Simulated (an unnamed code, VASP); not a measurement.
**MgSe in VASP and in the unnamed code**

INCAR

```
ALGO = Normal
EDIFF = 1E-6
ENCUT = 600
GGA = PS
GGA_COMPAT = False
ISIF = 2
ISMEAR = 0
LASPH = True
LCHARG = False
LREAL = False
LWAVE = False
NBANDS = 11
NELM = 120
PREC = Accurate
SIGMA = 0.02
```

KPOINTS

```
k-points
0
Gamma
  8 8 8
```

Contents of POSCAR:

```
MgSe
1.0
    0.0000000000      2.9750000000      2.9750000000
    2.9750000000      0.0000000000      2.9750000000
    2.9750000000      2.9750000000      0.0000000000
Mg Se
1 1
Direct
    0.0000000000      0.0000000000      0.0000000000
    0.2500000000      0.2500000000      0.2500000000
```

Input for the unnamed code:

```yaml
crystal:
  lattice:
    - [0.0, 2.975, 2.975]
    - [2.975, 0.0, 2.975]
    - [2.975, 2.975, 0.0]
  atoms:
    - { symbol: Mg, position: [0.0, 0.0, 0.0] }
    - { symbol: Se, position: [0.25, 0.25, 0.25] }
basis:
  ecutwfc: 420
kpoints:
  mp_grid: { grid: [8, 8, 8] }
hamiltonian:
  xc: pbesol
  pseudopotentials: { kind: paw, paw: { folder: soft_1 } }
scf:
  occupations: { method: gaussian, width: 0.02 }
output:
  forces: true
  stress: true
  eigenvalues: true
  write_density: true
  write_potential: true
  elf: true
  volumetric_format: npy
```

Alike in both runs: task single point; functional PBEsol; k mesh 8 × 8 × 8; occupations gaussian, width 0.02 eV; no spin polarisation.

```csv
,VASP,unnamed code
version,VASP 6.6.1,unnamed code
potentials or method,"VASP PAW PBE potentials, release 64 (Mg, Se), cutoff 600 eV","scalar-relativistic, plane waves, PAW"
valence electrons in the cell,8,26
```

|  | VASP | unnamed code | unnamed code less VASP |
| --- | --- | --- | --- |
| gap on the k mesh at the Fermi level (eV) | 2.49 | 2.49 | -0.002 |
| least direct gap on the mesh (eV) | 2.49 | 2.49 | -0.002 |
| pressure (GPa) | -0.3 | -0.3 | 0.00 |

VASP's potentials were made for PBE, not for PBEsol, and the unnamed code warns of the same on its side. With one functional, cell and mesh, what is left measures potentials, basis and numerics. VASP's potentials hold 8 valence electrons a cell and the unnamed code's 26, so a difference there can come from the potentials and not from the codes.

Cost of the runs:

- unnamed code: 0.71 s of wall time on 4 threads of an Intel Xeon Platinum 8488C (Sapphire Rapids), started by `dft run input.yaml --threads 4 --pin off --max-ram 10240MiB --backend cpu --events-out ev --progress --plain --runs-dir out`.

Each run was timed once on a shared host, so it is rough. A run may also have computed things that aren't shown. The unnamed code was a development build. These times show the scale of the cost.
